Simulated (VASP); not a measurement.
# Ru (Im-3m) in VASP: a series of runs

The runs below take Ru through single point, with PBEsol.

Program: VASP 6.6.1. These are calculated values, not measurements. Logs are shortened: lines on timing, memory, paths and dates and some standing lists are left out, and cuts for length are marked.

## Step 1: The cell of the first run

Symmetry: Im-3m, No. 229, cubic system. Conventional cell: a = 3.399 Å, b = 3.399 Å, c = 3.399 Å, α = 90.00°, β = 90.00°, γ = 90.00°. Within 3.9 Å of Ru (site symmetry m-3m) lie 14 Ru at 2.94 to 3.40 Å.

## Step 2: Single point, PBEsol (Zr replaced by Ru, lengths x 0.901, strained)

Input file INCAR:

```
  ALGO = Normal
  EDIFF = 1E-6
  ENCUT = 500
  GGA = PS
  GGA_COMPAT = False
  ISIF = 2
  ISMEAR = 0
  LASPH = True
  LCHARG = False
  LREAL = False
  LWAVE = False
  NBANDS = 13
  NELM = 120
  PREC = Accurate
  SIGMA = 0.1
```

Input file KPOINTS:

```
k-points
0
Gamma
  8 8 8
```

Input file POSCAR:

```
Ru
1.0
   -1.6996367497      1.6996367497      1.6996367497
    1.6996367497     -1.6996367497      1.6996367497
    1.6996367497      1.6996367497     -1.6996367497
Ru
1
Direct
    0.0000000000      0.0000000000      0.0000000000
```

Potentials or basis: VASP PAW PBE potentials, release 64 (Ru_pv).

Started as:

```sh
> cat potpaw_PBE.64/Ru_pv/POTCAR > POTCAR
> mpirun -np 1 vasp_std > vasp.out
```

OUTCAR:

```text
EDIFF = 1E-6
   ENCUT = 500
   GGA = PS
   ISIF = 2
   ISMEAR = 0
   LASPH = True
   LREAL = False
   NELM = 120
   PREC = Accurate

 ion  position               nearest neighbor table
   1  0.000  0.000  0.000-

  LATTYP: Found a body centered cubic cell.
 ALAT       =     3.3992734994

  Lattice vectors:

 A1 = (  -1.6996367497,   1.6996367497,   1.6996367497)
 A2 = (   1.6996367497,  -1.6996367497,   1.6996367497)
 A3 = (   1.6996367497,   1.6996367497,  -1.6996367497)

Analysis of symmetry for initial positions (statically):
=====================================================================
 Subroutine PRICEL returns:
 Original cell was already a primitive cell.

 Routine SETGRP: Setting up the symmetry group for a
 body centered cubic supercell.

 Subroutine GETGRP returns: Found 48 space group operations
 (whereof 48 operations were pure point group operations)
 out of a pool of 48 trial point group operations.

The static configuration has the point symmetry O_h .

Analysis of symmetry for dynamics (positions and initial velocities):
=====================================================================
 Subroutine PRICEL returns:
 Original cell was already a primitive cell.

 Routine SETGRP: Setting up the symmetry group for a
 body centered cubic supercell.

 Subroutine GETGRP returns: Found 48 space group operations
 (whereof 48 operations were pure point group operations)
 out of a pool of 48 trial point group operations.

The dynamic configuration has the point symmetry O_h .

 Subroutine INISYM returns: Found 48 space group operations
 (whereof 48 operations are pure point group operations),
 and found     1 'primitive' translations

----------------------------------------------------------------------------------------

                                     Primitive cell

  volume of cell :      19.6394

  direct lattice vectors                    reciprocal lattice vectors
    -1.699636750  1.699636750  1.699636750     0.000000000  0.294180507  0.294180507
     1.699636750 -1.699636750  1.699636750     0.294180507  0.000000000  0.294180507
     1.699636750  1.699636750 -1.699636750     0.294180507  0.294180507  0.000000000

  length of vectors
     2.943857205  2.943857205  2.943857205     0.416034062  0.416034062  0.416034062

  position of ions in fractional coordinates (direct lattice)
     0.000000000  0.000000000  0.000000000

  ion indices of the primitive-cell ions
   primitive index   ion index
                 1           1

----------------------------------------------------------------------------------------

 KPOINTS: k-points

Automatic generation of k-mesh.
 Grid dimensions read from file:
 generate k-points for:    8    8    8

 Generating k-lattice:

  Cartesian coordinates                     Fractional coordinates (reciprocal lattice)
     0.000000000  0.036772563  0.036772563     0.125000000  0.000000000  0.000000000
     0.036772563  0.000000000  0.036772563     0.000000000  0.125000000  0.000000000
     0.036772563  0.036772563  0.000000000     0.000000000  0.000000000  0.125000000

  Length of vectors
     0.052004258  0.052004258  0.052004258

  Shift w.r.t. Gamma in fractional coordinates (k-lattice)
     0.000000000  0.000000000  0.000000000

 Subroutine IBZKPT returns following result:
 ===========================================

 Found     29 irreducible k-points:

 Following reciprocal coordinates:
            Coordinates               Weight
  0.000000  0.000000  0.000000      1.000000
  0.125000  0.000000  0.000000     12.000000
  0.250000  0.000000  0.000000     12.000000
  0.375000  0.000000  0.000000     12.000000
  0.500000  0.000000  0.000000      6.000000
  0.125000  0.125000  0.000000     24.000000
[... 16 lines left out ...]
 -0.250000  0.250000  0.250000      6.000000
 -0.375000  0.375000  0.250000     24.000000
 [... further k-points ...]
   k-points           NKPTS =     29   k-points in BZ     NKDIM =     29   number of bands    NBANDS=     13
   number of dos      NEDOS =    301   number of ions     NIONS =      1
   total plane-waves  NPLWV =  13824
   dimension x,y,z NGX =    24 NGY =   24 NGZ =   24
   dimension x,y,z NGXF=    48 NGYF=   48 NGZF=   48
   ions per type =               1
   NGX,Y,Z   is equivalent  to a cutoff of  13.55, 13.55, 13.55 a.u.
   NGXF,Y,Z  is equivalent  to a cutoff of  27.11, 27.11, 27.11 a.u.
 SYSTEM =  unknown system
   PREC   = accura    normal or accurate (medium, high low for compatibility)
   ISTART =      0    job   : 0-new  1-cont  2-samecut
   ICHARG =      2    charge: 1-file 2-atom 10-const
   ISPIN  =      1    spin polarized calculation?
   LNONCOLLINEAR =      F non collinear calculations
   LSORBIT =      F    spin-orbit coupling
   LASPH  =      T    aspherical Exc in radial PAW
   ENCUT  =  500.0 eV  36.75 Ry    6.06 a.u.   5.37  5.37  5.37*2*pi/ulx,y,z
   NELM   =    120;   NELMIN=  2; NELMDL= -5     # of ELM steps
   EDIFF  = 0.1E-05   stopping-criterion for ELM
   LREAL  =      F    real-space projection
   EDIFFG = 0.1E-04   stopping-criterion for IOM
   NSW    =      0    number of steps for IOM
   IBRION =     -1    ionic relax: 0-MD 1-quasi-New 2-CG
   NFREE  =      0    steps in history (QN), initial steepest desc. (CG)
   ISIF   =      2    stress and relaxation
   ISYM   =      2    0-nonsym 1-usesym 2-fastsym
   POTIM  = 0.5000    time-step for ionic-motion
   TEBEG  =    0.0;   TEEND  =   0.0 temperature during run
   PSTRESS=    0.0 pullay stress
   NELECT =      14.0000    total number of electrons
   NUPDOWN=      -1.0000    fix difference up-down
   EMIN   =  10.00;   EMAX   =-10.00  energy-range for DOS
   EFERMI =   0.00;   METHOD = LEGACY
   ISMEAR =     0;   SIGMA  =   0.10  broadening in eV -4-tet -1-fermi 0-gaus
   EFERMI_NEDOS =   21; number of points for ismear=-14 and -15
   IALGO  =     38    algorithm
   IMIX   =      4    mixing-type and parameters
     AMIX     =   0.40;   BMIX     =  1.00
     AMIX_MAG =   1.60;   BMIX_MAG =  1.00
  volume/ion in A,a.u.               =      19.64       132.53
  Fermi-wavevector in a.u.,A,eV,Ry     =   1.462429  2.763590 29.098753  2.138698
  Thomas-Fermi vector in A             =   2.578643
   LORBIT       =      0    0 simple, 1 ext, 2 COOP (PROOUT), +10 PAW based schemes
   GGA     = PS    functional components
   LHFCALC =     F    Hartree Fock is set to
   AEXX    =    0.0000 exact exchange contribution
   IVDW    =     0    specifies the selected vdW correction
   LEPSILON=     F    determine dielectric tensor
   LRPA    =     F    only Hartree local field effects (RPA)
 non-spin polarized calculation
 Gauss-broadening in eV      SIGMA  =   0.10
  energy-cutoff  :      500.00
  volume of cell :       19.64
 maximum number of plane-waves:       531
 NGX is ok and might be reduce to    24
   NGX = 11   NGY = 11   NGZ = 11

 number of electron      14.0000000 magnetization

 Free energy of the ion-electron system (eV)
  ---------------------------------------------------
  ext. energy  EPLUGINS =         0.00000000
  ---------------------------------------------------
  free energy    TOTEN  =        -8.31407789 eV

  energy without entropy =       -8.29656328  energy(sigma->0) =       -8.30532059

 E-fermi :   7.1524     XC(G=0): -12.1028

 val. band max:        7.1430595275   @ k =  -0.3750   0.3750   0.3750
 cond. band min:       7.1653137524   @ k =   0.2500   0.0000   0.0000
 fundamental gap:      0.0222542249
 Fermi energy:         7.1524208300

 k-point     1 :       0.0000    0.0000    0.0000
  band No.  band energies     occupation
      1     -35.1784      2.00000
      2     -35.1784      2.00000
      3     -35.1784      2.00000
      4       1.1333      2.00000
      5       5.4241      2.00000
      6       5.4241      2.00000
      7       5.4241      2.00000
      8       7.0938      1.59303
      9       7.0938      1.59303
     10      18.1159      0.00000
     11      23.5534      0.00000
     12      23.5534      0.00000
     13      23.5534      0.00000

 k-point     2 :       0.1250    0.0000    0.0000
  band No.  band energies     occupation
      1     -35.2233      2.00000
      2     -35.1940      2.00000
      3     -35.1782      2.00000
      4       1.6179      2.00000
      5       5.2550      2.00000
      6       5.4140      2.00000
      7       5.7804      2.00000
      8       6.9212      1.99893
      9       7.1082      1.46869
     10      18.1160      0.00000
     11      23.1367      0.00000
     12      23.5127      0.00000
     13      24.1594      0.00000

 k-point     3 :       0.2500    0.0000    0.0000
  band No.  band energies     occupation
      1     -35.3304      2.00000
      2     -35.2315      2.00000
      3     -35.1775      2.00000
      4       2.7561      2.00000
      5       4.8725      2.00000
      6       5.4704      2.00000
      7       6.7418      2.00000
      8       6.8193      2.00000
      9       7.1653      0.85532
     10      18.1151      0.00000
     11      20.1880      0.00000
     12      22.1910      0.00000
     13      25.6656      0.00000

 k-point     4 :       0.3750    0.0000    0.0000
  band No.  band energies     occupation
      1     -35.4360      2.00000
      2     -35.2687      2.00000
      3     -35.1769      2.00000
      4       3.2742      2.00000
      5       4.5208      2.00000
      6       6.6609      2.00000
      7       7.0793      1.69888
      8       7.2572      0.13848
      9       7.9145      0.00000
     10      16.1364      0.00000
     11      18.1179      0.00000
     12      20.5522      0.00000
     13      22.9989      0.00000

 k-point     5 :       0.5000    0.0000    0.0000
  band No.  band energies     occupation
      1     -35.4793      2.00000
      2     -35.2841      2.00000
      3     -35.1767      2.00000
      4       3.2313      2.00000
      5       4.3829      2.00000
      6       7.0279      1.92185
      7       7.3066      0.02927
      8       8.3155      0.00000
      9       8.4991      0.00000
     10      13.8132      0.00000
     11      18.1172      0.00000
     12      19.9148      0.00000
     13      21.7930      0.00000

 k-point     6 :       0.1250    0.1250    0.0000
  band No.  band energies     occupation
      1     -35.2973      2.00000
      2     -35.2113      2.00000
      3     -35.1889      2.00000
      4       2.4759      2.00000
      5       5.0944      2.00000
      6       5.1722      2.00000
      7       6.5524      2.00000
      8       6.7247      2.00000
      9       7.2081      0.43109
     10      18.1157      0.00000
     11      21.9881      0.00000
     12      22.2321      0.00000
     13      24.7437      0.00000

 k-point     7 :       0.2500    0.1250    0.0000
  band No.  band energies     occupation
      1     -35.3920      2.00000
      2     -35.2558      2.00000
      3     -35.1928      2.00000
      4       3.4679      2.00000
      5       4.7311      2.00000
      6       5.3764      2.00000
      7       6.7782      2.00000
      8       7.3100      0.02589
      9       7.9749      0.00000
     10      18.0944      0.00000
     11      18.2528      0.00000
     12      20.5087      0.00000
     13      22.8947      0.00000
[... 193 lines left out ...]
 k-point    20 :      -0.3750    0.5000    0.1250
  band No.  band energies     occupation
      1     -35.4379      2.00000
      2     -35.3342      2.00000
      3     -35.2356      2.00000
      4       4.0572      2.00000
      5       4.8585      2.00000
      6       5.2722      2.00000
      7       6.7063      2.00000
      8       7.8906      0.00000
      9      10.8610      0.00000
     10      14.8991      0.00000
     11      17.7420      0.00000
     12      18.1196      0.00000
     13      22.7041      0.00000

 k-point    21 :      -0.3750   -0.3750    0.1250
  band No.  band energies     occupation
      1     -35.4009      2.00000
      2     -35.4009      2.00000
      3     -35.2406      2.00000
      4       4.6495      2.00000
      5       4.6495      2.00000
      6       4.7229      2.00000
      7       7.4177      0.00018
      8       7.4177      0.00018
      9      14.0671      0.00000
     10      14.0671      0.00000
     11      14.2986      0.00000
     12      18.1176      0.00000
     13      25.2260      0.00000

 k-point    22 :       0.2500    0.2500    0.2500
  band No.  band energies     occupation
      1     -35.3257      2.00000
      2     -35.3257      2.00000
      3     -35.3257      2.00000
      4       4.7659      2.00000
      5       4.7659      2.00000
      6       4.7659      2.00000
      7       7.3501      0.00519
      8       7.3501      0.00519
      9      14.0189      0.00000
     10      15.3619      0.00000
     11      15.3619      0.00000
     12      15.3619      0.00000
     13      18.1186      0.00000

 k-point    23 :      -0.2500    0.2500    0.2500
  band No.  band energies     occupation
      1     -35.3330      2.00000
      2     -35.2876      2.00000
      3     -35.2876      2.00000
      4       3.9566      2.00000
      5       5.0754      2.00000
      6       5.9312      2.00000
      7       5.9312      2.00000
      8       6.6839      2.00000
      9       8.1713      0.00000
     10      18.1148      0.00000
     11      21.2132      0.00000
     12      21.3478      0.00000
     13      21.3478      0.00000

 k-point    24 :      -0.3750    0.3750    0.2500
  band No.  band energies     occupation
      1     -35.4051      2.00000
      2     -35.3270      2.00000
      3     -35.2938      2.00000
      4       4.1694      2.00000
      5       4.5395      2.00000
      6       5.9411      2.00000
      7       6.4243      2.00000
      8       7.6926      0.00000
      9       9.7590      0.00000
     10      17.1314      0.00000
     11      18.1177      0.00000
     12      19.1849      0.00000
     13      21.3760      0.00000

 [... further k-points ...]
[... 5 lines left out ...]
  --------------------------------------------------------------------------------------
  -------------------------------------------------------------------------------------
  Total       -5.6648876     -5.6648876     -5.6648876      0.0000000     -0.0000000      0.0000000
  in kB     -462.1399863   -462.1399863   -462.1399863      0.0000000     -0.0000000      0.0000000
  external PRESSURE =    -462.1399863 kB  Pullay stress =       0.0000000 kB

 VOLUME and BASIS-vectors are now :
 -----------------------------------------------------------------------------
  energy-cutoff  :      500.00
  volume of cell :       19.64
      direct lattice vectors                 reciprocal lattice vectors
    -1.699636750  1.699636750  1.699636750     0.000000000  0.294180507  0.294180507
     1.699636750 -1.699636750  1.699636750     0.294180507  0.000000000  0.294180507
     1.699636750  1.699636750 -1.699636750     0.294180507  0.294180507  0.000000000

 POSITION                                       TOTAL-FORCE (eV/Angst)
 -----------------------------------------------------------------------------------
      0.00000      0.00000      0.00000         0.000000     -0.000000      0.000000
 -----------------------------------------------------------------------------------
    total drift:                                0.000000      0.000000      0.000000

  FREE ENERGIE OF THE ION-ELECTRON SYSTEM (eV)
  ---------------------------------------------------
  free  energy   TOTEN  =        -8.3140778930 eV

  energy  without entropy=       -8.2965632773  energy(sigma->0) =       -8.30532059
```

Run time: 5.5 s. Hardware: 1 thread of Intel Xeon Platinum 8488C (Sapphire Rapids), shared host; peak memory 0.13 GiB.

Results:

| Item | Value |
| --- | --- |
| Free energy | -8.3141 eV |
| Pressure | -46.2 GPa |
| Band gap on the k mesh | zero (band 7 reaches 8.16 eV, above the bottom of band 8 at 6.46 eV) |

Caveat: the cell differs from its parent crystal (Zr replaced by Ru, lengths x 0.901, strained); the PAW data sets were made with another functional, which shifts forces and pressure a little.

(Part 1 of 2 ends here.)
